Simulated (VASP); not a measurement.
# Ta2Si3 (C2/m) in VASP: a series of runs, part 2 of 2

VASP 6.6.1.

### Step 3. Single point, PBE

The input, INCAR:

```
  PREC = Accurate
  ENCUT = 500
  EDIFF = 1E-6
  ISMEAR = 0
  SIGMA = 0.1
  LREAL = False
  LASPH = True
  NELM = 120
  ALGO = Normal
  ISIF = 2
  LWAVE = False
  LCHARG = False
  GGA = PE
  NBANDS = 25
  GGA_COMPAT = False
```

The input, KPOINTS:

```
Automatic mesh
0
Gamma
  12 12 8
```

The input, POSCAR:

```
Ta2Si3
1.0
    4.5491960366     -1.8097172189      0.0099967157
    4.5491960366      1.8097172189      0.0099967157
   -1.6503818947      0.0000000000      4.8989356129
Ta Si
2 3
Direct
    0.3781184514      0.3781184514      0.2064007274
    0.6218815486      0.6218815486      0.7935992726
    0.0000000000      0.0000000000      0.0000000000
    0.3112338352      0.3112338352      0.6638585537
    0.6887661648      0.6887661648      0.3361414463
```

Potentials or basis: VASP PAW PBE potentials, release 64 (Ta_pv, Si).

Run with:

```bash
cat potpaw_PBE.64/Ta_pv/POTCAR potpaw_PBE.64/Si/POTCAR > POTCAR
mpirun -np 1 vasp_std > vasp.out
```

OUTCAR:

```text
PREC = Accurate
   ENCUT = 500
   EDIFF = 1E-6
   ISMEAR = 0
   LREAL = False
   LASPH = True
   NELM = 120
   ISIF = 2
   GGA = PE

 ion  position               nearest neighbor table
   1  0.378  0.378  0.206-   3 2.53   3 2.53   4 2.62   4 2.67   5 2.69   5 2.73   5 2.73   2 3.14
                             2 3.18   2 3.18   3 3.26   2 3.53
   2  0.622  0.622  0.794-   3 2.53   3 2.53   5 2.62   5 2.67   4 2.69   4 2.73   4 2.73   1 3.14
                             1 3.18   1 3.18   3 3.26   1 3.53
   3  0.000  0.000  0.000-   2 2.53   2 2.53   1 2.53   1 2.53   5 2.71   4 2.71   5 2.71   4 2.71
                             1 3.26   2 3.26
   4  0.311  0.311  0.664-   5 2.49   5 2.49   1 2.62   1 2.67   2 2.69   3 2.71   3 2.71   2 2.73
                             2 2.73
   5  0.689  0.689  0.336-   4 2.49   4 2.49   2 2.62   2 2.67   1 2.69   3 2.71   3 2.71   1 2.73
                             1 2.73

  LATTYP: Found a base centered monoclinic cell.
 ALAT       =     9.0984140406
 B/A-ratio  =     0.3978093788
 C/A-ratio  =     0.5681716963
 COS(beta)  =    -0.3171728292

  Lattice vectors:

 A1 = (   4.5491960366,  -1.8097172189,   0.0099967157)
 A2 = (   4.5491960366,   1.8097172189,   0.0099967157)
 A3 = (  -1.6503818947,   0.0000000000,   4.8989356129)

Analysis of symmetry for initial positions (statically):
=====================================================================
 Subroutine PRICEL returns:
 Original cell was already a primitive cell.

 Routine SETGRP: Setting up the symmetry group for a
 base centered monoclinic supercell.

 Subroutine GETGRP returns: Found  4 space group operations
 (whereof  4 operations were pure point group operations)
 out of a pool of  4 trial point group operations.

The static configuration has the point symmetry C_2h.

Analysis of symmetry for dynamics (positions and initial velocities):
=====================================================================
 Subroutine PRICEL returns:
 Original cell was already a primitive cell.

 Routine SETGRP: Setting up the symmetry group for a
 base centered monoclinic supercell.

 Subroutine GETGRP returns: Found  4 space group operations
 (whereof  4 operations were pure point group operations)
 out of a pool of  4 trial point group operations.

The dynamic configuration has the point symmetry C_2h.

 Subroutine INISYM returns: Found  4 space group operations
 (whereof  4 operations are pure point group operations),
 and found     1 'primitive' translations

----------------------------------------------------------------------------------------

                                     Primitive cell

  volume of cell :      80.7232

  direct lattice vectors                    reciprocal lattice vectors
     4.549196037 -1.809717219  0.009996716     0.109828225 -0.276286259  0.036999571
     4.549196037  1.809717219  0.009996716     0.109828225  0.276286259  0.036999571
    -1.650381895  0.000000000  4.898935613    -0.000448229  0.000000000  0.203974971

  length of vectors
     4.895953526  4.895953526  5.169461339     0.299608585  0.299608585  0.203975464

  position of ions in fractional coordinates (direct lattice)
     0.378118451  0.378118451  0.206400727
     0.621881549  0.621881549  0.793599273
     0.000000000  0.000000000  0.000000000
     0.311233835  0.311233835  0.663858554
     0.688766165  0.688766165  0.336141446

[... 30 lines left out ...]
 ===========================================

 Found    320 irreducible k-points:

 Following reciprocal coordinates:
            Coordinates               Weight
  0.000000  0.000000  0.000000      1.000000
  0.083333 -0.000000 -0.000000      4.000000
  0.166667 -0.000000  0.000000      4.000000
  0.250000  0.000000 -0.000000      4.000000
  0.333333 -0.000000  0.000000      4.000000
  0.416667  0.000000 -0.000000      4.000000
[... 16 lines left out ...]
  0.500000  0.166667 -0.000000      4.000000
 -0.416667  0.166667  0.000000      4.000000
 [... further k-points ...]
   k-points           NKPTS =    320   k-points in BZ     NKDIM =    320   number of bands    NBANDS=     25
   number of dos      NEDOS =    301   number of ions     NIONS =      5
   total plane-waves  NPLWV =  51840
   dimension x,y,z NGX =    36 NGY =   36 NGZ =   40
   dimension x,y,z NGXF=    72 NGYF=   72 NGZF=   80
   ions per type =               2   3
   NGX,Y,Z   is equivalent  to a cutoff of  12.22, 12.22, 12.86 a.u.
   NGXF,Y,Z  is equivalent  to a cutoff of  24.45, 24.45, 25.73 a.u.
 SYSTEM =  unknown system
   PREC   = accura    normal or accurate (medium, high low for compatibility)
   ISTART =      0    job   : 0-new  1-cont  2-samecut
   ICHARG =      2    charge: 1-file 2-atom 10-const
   ISPIN  =      1    spin polarized calculation?
   LNONCOLLINEAR =      F non collinear calculations
   LSORBIT =      F    spin-orbit coupling
   LASPH  =      T    aspherical Exc in radial PAW
   ENCUT  =  500.0 eV  36.75 Ry    6.06 a.u.   8.93  8.93  9.43*2*pi/ulx,y,z
   NELM   =    120;   NELMIN=  2; NELMDL= -5     # of ELM steps
   EDIFF  = 0.1E-05   stopping-criterion for ELM
   LREAL  =      F    real-space projection
   EDIFFG = 0.1E-04   stopping-criterion for IOM
   NSW    =      0    number of steps for IOM
   IBRION =     -1    ionic relax: 0-MD 1-quasi-New 2-CG
   NFREE  =      0    steps in history (QN), initial steepest desc. (CG)
   ISIF   =      2    stress and relaxation
   ISYM   =      2    0-nonsym 1-usesym 2-fastsym
   POTIM  = 0.5000    time-step for ionic-motion
   TEBEG  =    0.0;   TEEND  =   0.0 temperature during run
   PSTRESS=    0.0 pullay stress
   NELECT =      34.0000    total number of electrons
   NUPDOWN=      -1.0000    fix difference up-down
   EMIN   =  10.00;   EMAX   =-10.00  energy-range for DOS
   EFERMI =   0.00;   METHOD = LEGACY
   ISMEAR =     0;   SIGMA  =   0.10  broadening in eV -4-tet -1-fermi 0-gaus
   EFERMI_NEDOS =   21; number of points for ismear=-14 and -15
   IALGO  =     38    algorithm
   IMIX   =      4    mixing-type and parameters
     AMIX     =   0.40;   BMIX     =  1.00
     AMIX_MAG =   1.60;   BMIX_MAG =  1.00
  volume/ion in A,a.u.               =      16.14       108.95
  Fermi-wavevector in a.u.,A,eV,Ry     =   1.227161  2.318999 20.489351  1.505925
  Thomas-Fermi vector in A             =   2.362135
   LORBIT       =      0    0 simple, 1 ext, 2 COOP (PROOUT), +10 PAW based schemes
   GGA     = PE    functional components
   LHFCALC =     F    Hartree Fock is set to
   AEXX    =    0.0000 exact exchange contribution
   IVDW    =     0    specifies the selected vdW correction
   LEPSILON=     F    determine dielectric tensor
   LRPA    =     F    only Hartree local field effects (RPA)
 non-spin polarized calculation
 Gauss-broadening in eV      SIGMA  =   0.10
  energy-cutoff  :      500.00
  volume of cell :       80.72
 maximum number of plane-waves:      2077
   NGX = 17   NGY = 17   NGZ = 19

 number of electron      33.9999999 magnetization

 Free energy of the ion-electron system (eV)
  ---------------------------------------------------
  ext. energy  EPLUGINS =         0.00000000
  ---------------------------------------------------
  free energy    TOTEN  =       -41.06147898 eV

  energy without entropy =      -41.05431133  energy(sigma->0) =      -41.05789516

 E-fermi :   7.8339     XC(G=0): -11.6468

 val. band max:        7.8318169705   @ k =   0.0000   0.0000   0.2500
 cond. band min:       7.8347005049   @ k =   0.1667   0.0833  -0.0000
 fundamental gap:      0.0028835344
 Fermi energy:         7.8338547559

 k-point     1 :       0.0000    0.0000    0.0000
  band No.  band energies     occupation
      1     -26.7104      2.00000
      2     -26.6692      2.00000
      3     -26.6329      2.00000
      4     -26.5516      2.00000
      5     -26.4958      2.00000
      6     -26.3074      2.00000
[... 661 lines left out ...]
     24      12.3825      0.00000
     25      12.6256      0.00000

 [... further k-points ...]
[... 5 lines left out ...]
  --------------------------------------------------------------------------------------
  -------------------------------------------------------------------------------------
  Total        0.0536962      0.0321157      0.0491528      0.0000000      0.0000000     -0.0090379
  in kB        1.0657512      0.6374254      0.9755743      0.0000000      0.0000000     -0.1793832
  external PRESSURE =       0.8929170 kB  Pullay stress =       0.0000000 kB

 VOLUME and BASIS-vectors are now :
 -----------------------------------------------------------------------------
  energy-cutoff  :      500.00
  volume of cell :       80.72
      direct lattice vectors                 reciprocal lattice vectors
     4.549196037 -1.809717219  0.009996716     0.109828225 -0.276286259  0.036999571
     4.549196037  1.809717219  0.009996716     0.109828225  0.276286259  0.036999571
    -1.650381895  0.000000000  4.898935613    -0.000448229  0.000000000  0.203974971

 POSITION                                       TOTAL-FORCE (eV/Angst)
 -----------------------------------------------------------------------------------
      3.09963      0.00000      1.01870        -0.002248      0.000000      0.007302
      4.34838      0.00000      3.90023         0.002248      0.000000     -0.007302
      0.00000      0.00000      0.00000         0.000000      0.000000      0.000000
      1.73611      0.00000      3.25842        -0.004349      0.000000     -0.008314
      5.71190      0.00000      1.66051         0.004349      0.000000      0.008314
 -----------------------------------------------------------------------------------
    total drift:                               -0.000000     -0.000000     -0.000000

  FREE ENERGIE OF THE ION-ELECTRON SYSTEM (eV)
  ---------------------------------------------------
  free  energy   TOTEN  =       -41.0614789847 eV

  energy  without entropy=      -41.0543113255  energy(sigma->0) =      -41.05789516
```

stdout:

```text
POSCAR found type information on POSCAR TaSi
 POSCAR found :  2 types and       5 ions
 scaLAPACK will be used
 LDA part: xc-table for (Slater+PW92), standard interpolation
 POSCAR, INCAR and KPOINTS ok, starting setup
 FFT: planning ... GRIDC
 FFT: planning ... GRID_SOFT
 FFT: planning ... GRID
 WAVECAR not read
 entering main loop
```

Wall time 8.3 min (1 thread of Oxide Virtual Turin-like, shared host); peak memory 0.57 GiB.

Results:

* Free energy: -41.0615 eV
* Pressure: 0.1 GPa
* Largest force: 0.009 eV/Å
* Band gap on the k mesh: zero (bands 17 and 18 overlap by 1.26 eV)

Forces on the atoms (eV/Å):
```
Ta  -0.002  0.000  0.007
Ta   0.002  0.000 -0.007
Si   0.000  0.000  0.000
Si  -0.004  0.000 -0.008
Si   0.004  0.000  0.008
```

Levels at points of the mesh, in eV from the Fermi level:
```tsv
k point	band 13	band 14	band 15	band 16	band 17	band 18	band 19	band 20	band 21	band 22
(0.00, 0.00, 0.00)	-2.54	-2.39	-1.84	-0.96	-0.33	0.28	1.43	1.60	3.04	3.26
(0.50, 0.00, 0.00)	-2.97	-2.87	-2.21	-2.00	-1.10	1.58	2.34	2.49	2.73	3.30
(0.50, 0.50, 0.00)	-2.30	-2.15	-1.71	-0.51	-0.37	-0.29	0.56	1.75	2.32	2.70
(0.00, 0.00, 0.50)	-3.15	-2.60	-2.15	-1.45	0.66	1.18	1.31	1.65	2.01	3.58
(0.50, 0.00, 0.50)	-2.96	-2.93	-2.78	-0.62	-0.05	0.25	2.12	2.40	2.52	2.90
(0.50, 0.50, 0.50)	-2.48	-2.39	-1.97	-0.29	-0.13	0.28	1.17	1.42	2.82	3.18
```

Caveat: spin-orbit coupling is left out, which moves the levels of the heavy elements.
